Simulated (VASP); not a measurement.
# LiNbO3 (R-3c) in VASP: a series of runs

LiNbO3 is run at these levels: PBE; tasks: single point.

Program: VASP 6.6.1. These are calculated values, not measurements. Logs are shortened: lines on timing, memory, paths and dates and some standing lists are left out, and cuts for length are marked.

### Step 1. The cell of the first run

The structure is trigonal, space group R-3c (No. 167). Conventional cell: a = 4.979 Å, b = 4.979 Å, c = 13.566 Å, α = 90.00°, β = 90.00°, γ = 120.00°. Li (site symmetry 32) has 3 O at 1.89 Å within 2.5 Å. Within 2.6 Å of Nb (site symmetry -3) lie 6 O at 1.92 Å. Within 2.5 Å of O (site symmetry 2) lie 1 Li at 1.89 Å and 2 Nb at 1.92 Å.

### Step 2. Single point, PBE

Input file INCAR:

```
ALGO     = Normal         # electronic algorithm
EDIFF    = 1E-6           # SCF threshold, eV
ENCUT    = 520            # plane-wave cutoff, eV
GGA      = PE             # functional
ISIF     = 2              # what is computed and relaxed
ISMEAR   = 0              # smearing method
LASPH    = T              # aspherical terms in the spheres
LCHARG   = T              # write CHGCAR
LELF     = T              # ELF
LREAL    = F              # projectors in reciprocal space
LVHAR    = T            
LWAVE    = F              # write WAVECAR
NBANDS   = 45             # bands
NELM     = 100            # most SCF steps
PREC     = Accurate       # precision mode
SIGMA    = 0.05           # smearing width, eV
```

Input file KPOINTS:

```
k-points
0
Gamma
  6 6 6
```

Input file POSCAR:

```
LiNbO3
1.0
    2.4896500000      1.4374000978      4.5218333333
   -2.4896500000      1.4374000978      4.5218333333
    0.0000000000     -2.8748001953      4.5218333334
Li Nb O
2 2 6
Direct
    0.2500000000      0.2500000000      0.2500000000
    0.7500000000      0.7500000000      0.7500000000
    0.0000000000      0.0000000000      0.0000000000
    0.5000000000      0.5000000000      0.5000000000
    0.1303353734      0.3696646266      0.7500000000
    0.7500000000      0.1303353734      0.3696646266
    0.3696646266      0.7500000000      0.1303353734
    0.8696646266      0.6303353734      0.2500000000
    0.2500000000      0.8696646266      0.6303353734
    0.6303353734      0.2500000000      0.8696646266
```

Potentials or basis: VASP PAW PBE potentials, release 64 (Li_sv, Nb_sv, O).

Run with:

```
$ cat potpaw_PBE.64/Li_sv/POTCAR potpaw_PBE.64/Nb_sv/POTCAR potpaw_PBE.64/O/POTCAR > POTCAR
$ mpirun -np 1 vasp_std > vasp.out
```

OUTCAR:

```text
EDIFF = 1E-6
   ENCUT = 520
   GGA = PE
   ISIF = 2
   ISMEAR = 0
   LASPH = T
   LREAL = F
   NELM = 100
   PREC = Accurate

 ion  position               nearest neighbor table
   1  0.250  0.250  0.250-   8 1.89   9 1.89  10 1.89
   2  0.750  0.750  0.750-   5 1.89   6 1.89   7 1.89
   3  0.000  0.000  0.000-   7 1.92  10 1.92   9 1.92   6 1.92   5 1.92   8 1.92
   4  0.500  0.500  0.500-   6 1.92   9 1.92   7 1.92  10 1.92   5 1.92   8 1.92
   5  0.130  0.370  0.750-   2 1.89   3 1.92   4 1.92
   6  0.750  0.130  0.370-   2 1.89   4 1.92   3 1.92
   7  0.370  0.750  0.130-   2 1.89   3 1.92   4 1.92
   8  0.870  0.630  0.250-   1 1.89   3 1.92   4 1.92
   9  0.250  0.870  0.630-   1 1.89   4 1.92   3 1.92
  10  0.630  0.250  0.870-   1 1.89   3 1.92   4 1.92

  LATTYP: Found a trigonal (rhomboedric) cell.
 ALAT       =     5.3583069022
 COS(alpha) =     0.5682310364

  Lattice vectors:

 A1 = (   2.4896500000,   1.4374000978,   4.5218333333)
 A2 = (  -2.4896500000,   1.4374000978,   4.5218333333)
 A3 = (   0.0000000000,  -2.8748001953,   4.5218333334)

Analysis of symmetry for initial positions (statically):
=====================================================================
 Subroutine PRICEL returns:
 Original cell was already a primitive cell.

 Routine SETGRP: Setting up the symmetry group for a
 trigonal (rhombohedral) supercell.

 Subroutine GETGRP returns: Found 12 space group operations
 (whereof  6 operations were pure point group operations)
 out of a pool of 12 trial point group operations.

The static configuration has the point symmetry S_6 .
 The point group associated with its full space group is D_3d.

Analysis of symmetry for dynamics (positions and initial velocities):
=====================================================================
 Subroutine PRICEL returns:
 Original cell was already a primitive cell.

 Routine SETGRP: Setting up the symmetry group for a
 trigonal (rhombohedral) supercell.

 Subroutine GETGRP returns: Found 12 space group operations
 (whereof  6 operations were pure point group operations)
 out of a pool of 12 trial point group operations.

The dynamic configuration has the point symmetry S_6 .
 The point group associated with its full space group is D_3d.

 Subroutine INISYM returns: Found 12 space group operations
 (whereof  6 operations are pure point group operations),
 and found     1 'primitive' translations

----------------------------------------------------------------------------------------

                                     Primitive cell

  volume of cell :      97.0916

  direct lattice vectors                    reciprocal lattice vectors
     2.489650000  1.437400098  4.521833333     0.200831442  0.115950087  0.073716413
    -2.489650000  1.437400098  4.521833333    -0.200831442  0.115950087  0.073716413
     0.000000000 -2.874800195  4.521833333     0.000000000 -0.231900174  0.073716413

  length of vectors
     5.358306902  5.358306902  5.358306902     0.243334750  0.243334750  0.243334750

  position of ions in fractional coordinates (direct lattice)
     0.250000000  0.250000000  0.250000000
     0.750000000  0.750000000  0.750000000
     0.000000000  0.000000000  0.000000000
     0.500000000  0.500000000  0.500000000
     0.130335373  0.369664627  0.750000000
     0.750000000  0.130335373  0.369664627
     0.369664627  0.750000000  0.130335373
     0.869664627  0.630335373  0.250000000
     0.250000000  0.869664627  0.630335373
     0.630335373  0.250000000  0.869664627

  ion indices of the primitive-cell ions
   primitive index   ion index
                 1           1
                 2           2
                 3           3
                 4           4
                 5           5
                 6           6
                 7           7
                 8           8
                 9           9
                10          10

----------------------------------------------------------------------------------------

 KPOINTS: k-points

Automatic generation of k-mesh.
 Grid dimensions read from file:
 generate k-points for:    6    6    6

 Generating k-lattice:

  Cartesian coordinates                     Fractional coordinates (reciprocal lattice)
     0.033471907  0.019325015  0.012286069     0.166666667  0.000000000  0.000000000
    -0.033471907  0.019325015  0.012286069     0.000000000  0.166666667  0.000000000
     0.000000000 -0.038650029  0.012286069    -0.000000000 -0.000000000  0.166666667

  Length of vectors
     0.040555792  0.040555792  0.040555792

  Shift w.r.t. Gamma in fractional coordinates (k-lattice)
     0.000000000  0.000000000  0.000000000

 Subroutine IBZKPT returns following result:
 ===========================================

 Found     32 irreducible k-points:

 Following reciprocal coordinates:
            Coordinates               Weight
  0.000000  0.000000  0.000000      1.000000
  0.166667  0.000000 -0.000000      6.000000
  0.333333 -0.000000  0.000000      6.000000
  0.500000 -0.000000  0.000000      3.000000
  0.166667  0.166667 -0.000000      6.000000
  0.333333  0.166667  0.000000     12.000000
[... 16 lines left out ...]
  0.500000  0.500000  0.166667      6.000000
 -0.333333  0.500000  0.166667     12.000000
 [... further k-points ...]
   k-points           NKPTS =     32   k-points in BZ     NKDIM =     32   number of bands    NBANDS=     45
   number of dos      NEDOS =    301   number of ions     NIONS =     10
   total plane-waves  NPLWV =  64000
   dimension x,y,z NGX =    40 NGY =   40 NGZ =   40
   dimension x,y,z NGXF=    80 NGYF=   80 NGZF=   80
   ions per type =               2   2   6
   NGX,Y,Z   is equivalent  to a cutoff of  12.41, 12.41, 12.41 a.u.
   NGXF,Y,Z  is equivalent  to a cutoff of  24.82, 24.82, 24.82 a.u.
 SYSTEM =  unknown system
   PREC   = accura    normal or accurate (medium, high low for compatibility)
   ISTART =      0    job   : 0-new  1-cont  2-samecut
   ICHARG =      2    charge: 1-file 2-atom 10-const
   ISPIN  =      1    spin polarized calculation?
   LNONCOLLINEAR =      F non collinear calculations
   LSORBIT =      F    spin-orbit coupling
   LASPH  =      T    aspherical Exc in radial PAW
   ENCUT  =  520.0 eV  38.22 Ry    6.18 a.u.   9.96  9.96  9.96*2*pi/ulx,y,z
   NELM   =    100;   NELMIN=  2; NELMDL= -5     # of ELM steps
   EDIFF  = 0.1E-05   stopping-criterion for ELM
   LREAL  =      F    real-space projection
   EDIFFG = 0.1E-04   stopping-criterion for IOM
   NSW    =      0    number of steps for IOM
   IBRION =     -1    ionic relax: 0-MD 1-quasi-New 2-CG
   NFREE  =      0    steps in history (QN), initial steepest desc. (CG)
   ISIF   =      2    stress and relaxation
   ISYM   =      2    0-nonsym 1-usesym 2-fastsym
   POTIM  = 0.5000    time-step for ionic-motion
   TEBEG  =    0.0;   TEEND  =   0.0 temperature during run
   PSTRESS=    0.0 pullay stress
   NELECT =      68.0000    total number of electrons
   NUPDOWN=      -1.0000    fix difference up-down
   EMIN   =  10.00;   EMAX   =-10.00  energy-range for DOS
   EFERMI =   0.00;   METHOD = LEGACY
   ISMEAR =     0;   SIGMA  =   0.05  broadening in eV -4-tet -1-fermi 0-gaus
   EFERMI_NEDOS =   21; number of points for ismear=-14 and -15
   IALGO  =     38    algorithm
   IMIX   =      4    mixing-type and parameters
     AMIX     =   0.40;   BMIX     =  1.00
     AMIX_MAG =   1.60;   BMIX_MAG =  1.00
  volume/ion in A,a.u.               =       9.71        65.52
  Fermi-wavevector in a.u.,A,eV,Ry     =   1.453842  2.747363 28.758044  2.113657
  Thomas-Fermi vector in A             =   2.571062
   LORBIT       =      0    0 simple, 1 ext, 2 COOP (PROOUT), +10 PAW based schemes
   GGA     = PE    functional components
   LHFCALC =     F    Hartree Fock is set to
   AEXX    =    0.0000 exact exchange contribution
   IVDW    =     0    specifies the selected vdW correction
   LEPSILON=     F    determine dielectric tensor
   LRPA    =     F    only Hartree local field effects (RPA)
 non-spin polarized calculation
 Gauss-broadening in eV      SIGMA  =   0.05
  energy-cutoff  :      520.00
  volume of cell :       97.09
 maximum number of plane-waves:      2633
   NGX = 19   NGY = 19   NGZ = 19

 number of electron      67.9999978 magnetization

 Free energy of the ion-electron system (eV)
  ---------------------------------------------------
  ext. energy  EPLUGINS =         0.00000000
  ---------------------------------------------------
  free energy    TOTEN  =       -78.74064921 eV

  energy without entropy =      -78.74064921  energy(sigma->0) =      -78.74064921

 E-fermi :   4.9942     XC(G=0): -11.2506

 val. band max:        4.5999311662   @ k =  -0.1667   0.1667   0.0000
 cond. band min:       7.4278160932   @ k =   0.5000   0.5000   0.0000
 fundamental gap:      2.8278849270
 Fermi energy:         4.9941788533

 k-point     1 :       0.0000    0.0000    0.0000
  band No.  band energies     occupation
      1     -49.4281      2.00000
      2     -49.4024      2.00000
      3     -38.1034      2.00000
      4     -38.1003      2.00000
      5     -25.8663      2.00000
      6     -25.8605      2.00000
[... 37 lines left out ...]
     44      16.1721      0.00000
     45      16.3953      0.00000

 k-point     2 :       0.1667    0.0000   -0.0000
  band No.  band energies     occupation
      1     -49.4263      2.00000
      2     -49.4041      2.00000
      3     -38.1032      2.00000
      4     -38.1005      2.00000
      5     -25.8469      2.00000
      6     -25.8459      2.00000
[... 1048 lines left out ...]
 k-point    24 :      -0.3333    0.5000    0.1667
  band No.  band energies     occupation
      1     -49.4173      2.00000
      2     -49.4130      2.00000
      3     -38.1023      2.00000
      4     -38.1017      2.00000
      5     -25.8901      2.00000
      6     -25.8824      2.00000
[... 37 lines left out ...]
     44      15.0550      0.00000
     45      15.5222      0.00000

 [... further k-points ...]

------------------------ aborting loop because EDIFF is reached ----------------------------------------

  FORCE on cell =-STRESS in cart. coord.  units (eV):
  Direction    XX          YY          ZZ          XY          YZ          ZX
  --------------------------------------------------------------------------------------
  -------------------------------------------------------------------------------------
  Total       19.1147870     19.1147870     14.8961466      0.0000000     -0.0000000     -0.0000000
  in kB      315.4265724    315.4265724    245.8118137      0.0000000     -0.0000000     -0.0000000
  external PRESSURE =     292.2216528 kB  Pullay stress =       0.0000000 kB

 VOLUME and BASIS-vectors are now :
 -----------------------------------------------------------------------------
  energy-cutoff  :      520.00
  volume of cell :       97.09
      direct lattice vectors                 reciprocal lattice vectors
     2.489650000  1.437400098  4.521833333     0.200831442  0.115950087  0.073716413
    -2.489650000  1.437400098  4.521833333    -0.200831442  0.115950087  0.073716413
     0.000000000 -2.874800195  4.521833333     0.000000000 -0.231900174  0.073716413

 POSITION                                       TOTAL-FORCE (eV/Angst)
 -----------------------------------------------------------------------------------
      0.00000      0.00000      3.39138         0.000000      0.000000     -0.000000
      0.00000      0.00000     10.17413         0.000000      0.000000     -0.000000
      0.00000      0.00000      0.00000         0.000000      0.000000     -0.000000
      0.00000      0.00000      6.78275         0.000000      0.000000     -0.000000
     -0.59585     -1.43740      5.65229        -0.982077      0.000000      0.000000
      1.54275      0.20268      5.65229         0.491039     -0.850504      0.000000
     -0.94690      1.23472      5.65229         0.491039      0.850504     -0.000000
      0.59585      1.43740      7.91321         0.982077      0.000000      0.000000
     -1.54275     -0.20268      7.91321        -0.491039      0.850504     -0.000000
      0.94690     -1.23472      7.91321        -0.491039     -0.850504      0.000000
 -----------------------------------------------------------------------------------
    total drift:                               -0.000000      0.000000     -0.000000

  FREE ENERGIE OF THE ION-ELECTRON SYSTEM (eV)
  ---------------------------------------------------
  free  energy   TOTEN  =       -78.7406492091 eV

  energy  without entropy=      -78.7406492091  energy(sigma->0) =      -78.74064921
```

Wall time 84 s (1 thread of Intel Xeon 6975P-C (Granite Rapids), shared host); peak memory 0.3 GiB.

What came out:

```
Free energy            : -78.7406 eV
Largest force          : 0.982 eV/Å
Band gap on the k mesh : 2.83 eV (least direct gap 2.98 eV)
```

Forces on the atoms (eV/Å):
```
Li   0.000  0.000  0.000
Li   0.000  0.000  0.000
Nb   0.000  0.000  0.000
Nb   0.000  0.000  0.000
O   -0.982  0.000  0.000
O    0.491 -0.851  0.000
O    0.491  0.851  0.000
O    0.982  0.000  0.000
O   -0.491  0.851  0.000
O   -0.491 -0.851  0.000
```

Levels at points of the mesh, in eV from the valence-band top:
| k point | band 31 | band 32 | band 33 | band 34 | band 35 | band 36 | band 37 | band 38 |
| --- | --- | --- | --- | --- | --- | --- | --- | --- |
| (0.00, 0.00, 0.00) | -0.27 | -0.18 | -0.18 | -0.11 | 2.87 | 2.87 | 3.21 | 5.40 |
| (0.50, 0.00, 0.00) | -0.39 | -0.39 | -0.28 | -0.28 | 4.62 | 4.62 | 4.73 | 4.73 |
| (0.50, 0.50, 0.00) | -0.76 | -0.39 | -0.37 | -0.28 | 2.83 | 4.14 | 4.58 | 4.89 |
| (0.50, 0.50, 0.50) | -0.31 | -0.31 | -0.31 | -0.31 | 4.86 | 4.86 | 5.07 | 5.07 |

Caveat: the cutoff is under 1.25 times the usual one of these potentials, so pressure, stress and relaxed cells hold a basis-set (Pulay) error.

### Step 3. Single point, PBE

Input file INCAR:

```
SYSTEM = LiNbO3
  ALGO = Normal
  EDIFF = 1E-7
  ENCUT = 520
  GGA = PE
  ISIF = 2
  ISMEAR = 0
  LASPH = .TRUE.
  LCHARG = .TRUE.
  LELF = .TRUE.
  LREAL = .FALSE.
  LVHAR = .TRUE.
  LWAVE = .FALSE.
  NBANDS = 45
  NELM = 100
  PREC = Accurate
  SIGMA = 0.05
```

Input file KPOINTS:

```
k-points
0
G
  6 6 6
  0 0 0
```

Edit POSCAR of step 2 so:

```diff
@@ -2,5 +2,5 @@
 1.0
-    2.4896500000      1.4374000978      4.5218333333
-   -2.4896500000      1.4374000978      4.5218333333
-    0.0000000000     -2.8748001953      4.5218333334
+    2.4287000000      1.4022105989      4.7517666666
+   -2.4287000000      1.4022105989      4.7517666666
+    0.0000000000     -2.8044211975      4.7517666667
 Li Nb O
```

Potentials or basis: VASP PAW PBE potentials, release 64 (Li_sv, Nb_sv, O).

Run with:

```
$ cat potpaw_PBE.64/Li_sv/POTCAR potpaw_PBE.64/Nb_sv/POTCAR potpaw_PBE.64/O/POTCAR > POTCAR
$ mpirun -np 1 vasp_std > vasp.out
```

It took 2.2 min on 1 thread of Intel Xeon 6975P-C (Granite Rapids), shared host; peak memory 0.31 GiB.

Results (log left out):

| Property | Result |
| --- | --- |
| Free energy | -78.3396 eV |
| Largest force | 0.986 eV/Å |
| Band gap on the k mesh | 2.60 eV (least direct gap 2.73 eV) |

Forces in eV/Å, atoms in the order of the input:
```
Li   0.000  0.000  0.000
Li   0.000  0.000  0.000
Nb   0.000  0.000  0.000
Nb   0.000  0.000  0.000
O   -0.986  0.000  0.000
O    0.493 -0.854  0.000
O    0.493  0.854  0.000
O    0.986  0.000  0.000
O   -0.493  0.854  0.000
O   -0.493 -0.854  0.000
```

Levels at points of the mesh, in eV from the valence-band top:
| k point | band 30 | band 31 | band 32 | band 33 | band 34 | band 35 | band 36 | band 37 | band 38 | band 39 |
| --- | --- | --- | --- | --- | --- | --- | --- | --- | --- | --- |
| (0.00, 0.00, 0.00) | -0.35 | -0.20 | -0.20 | -0.07 | -0.07 | 2.66 | 2.66 | 3.27 | 5.25 | 5.25 |
| (0.50, 0.00, 0.00) | -0.60 | -0.53 | -0.53 | -0.30 | -0.30 | 4.36 | 4.36 | 4.53 | 4.53 | 4.93 |
| (0.50, 0.50, 0.00) | -1.10 | -0.83 | -0.59 | -0.35 | -0.24 | 2.60 | 4.01 | 4.48 | 4.60 | 5.55 |
| (0.50, 0.50, 0.50) | -0.69 | -0.19 | -0.19 | -0.19 | -0.19 | 4.86 | 4.86 | 4.86 | 4.86 | 5.01 |

Caveat: the cutoff is under 1.25 times the usual one of these potentials, so pressure, stress and relaxed cells hold a basis-set (Pulay) error. A k mesh can miss the band edges.

### Step 4. Single point, PBE

This run uses another cell than the first one, of 9.87 Å³/atom.

Input file INCAR:

```
PREC = Accurate ; ENCUT = 520
EDIFF = 1E-7 ; ISMEAR = 0
SIGMA = 0.05 ; LREAL = F
LASPH = T ; NELM = 100
ALGO = Normal ; ISIF = 2
LWAVE = F ; LCHARG = T
GGA = PE ; LELF = T
LVHAR = T ; NBANDS = 45
```

Input file KPOINTS:

```
regular mesh
0
Gamma
  6 6 6
```

Edit POSCAR of step 3 so:

```diff
@@ -2,5 +2,5 @@
 1.0
-    2.4287000000      1.4022105989      4.7517666666
-   -2.4287000000      1.4022105989      4.7517666666
-    0.0000000000     -2.8044211975      4.7517666667
+    2.4287000000      1.4022105989      4.8284000000
+   -2.4287000000      1.4022105989      4.8284000000
+    0.0000000000     -2.8044211975      4.8284000000
 Li Nb O
```

Run with:

```
$ cat potpaw_PBE.64/Li_sv/POTCAR potpaw_PBE.64/Nb_sv/POTCAR potpaw_PBE.64/O/POTCAR > POTCAR
$ mpirun -np 1 vasp_std > vasp.out
```

Run time: 2.2 min. Hardware: 1 thread of Intel Xeon 6975P-C (Granite Rapids), shared host; peak memory 0.3 GiB.

Results (log left out):

- Free energy: -78.4659 eV
- Largest force: 0.832 eV/Å
- Band gap on the k mesh: 2.49 eV (least direct gap 2.59 eV)

Forces on the atoms (eV/Å):
```
Li   0.000  0.000  0.000
Li   0.000  0.000  0.000
Nb   0.000  0.000  0.000
Nb   0.000  0.000  0.000
O   -0.832  0.000  0.000
O    0.416 -0.721  0.000
O    0.416  0.721  0.000
O    0.832  0.000  0.000
O   -0.416  0.721  0.000
O   -0.416 -0.721  0.000
```

Levels at points of the mesh, in eV from the valence-band top:
```tsv
k point	band 31	band 32	band 33	band 34	band 35	band 36	band 37	band 38
(0.00, 0.00, 0.00)	-0.18	-0.18	-0.04	-0.04	2.55	2.55	3.19	5.08
(0.50, 0.00, 0.00)	-0.55	-0.55	-0.29	-0.29	4.20	4.20	4.37	4.37
(0.50, 0.50, 0.00)	-0.87	-0.66	-0.35	-0.24	2.49	3.87	4.33	4.43
(0.50, 0.50, 0.50)	-0.15	-0.15	-0.15	-0.15	4.69	4.69	4.69	4.69
```

Caveat: the cutoff is under 1.25 times the usual one of these potentials, so pressure, stress and relaxed cells hold a basis-set (Pulay) error.

[end of part 1 of 2]
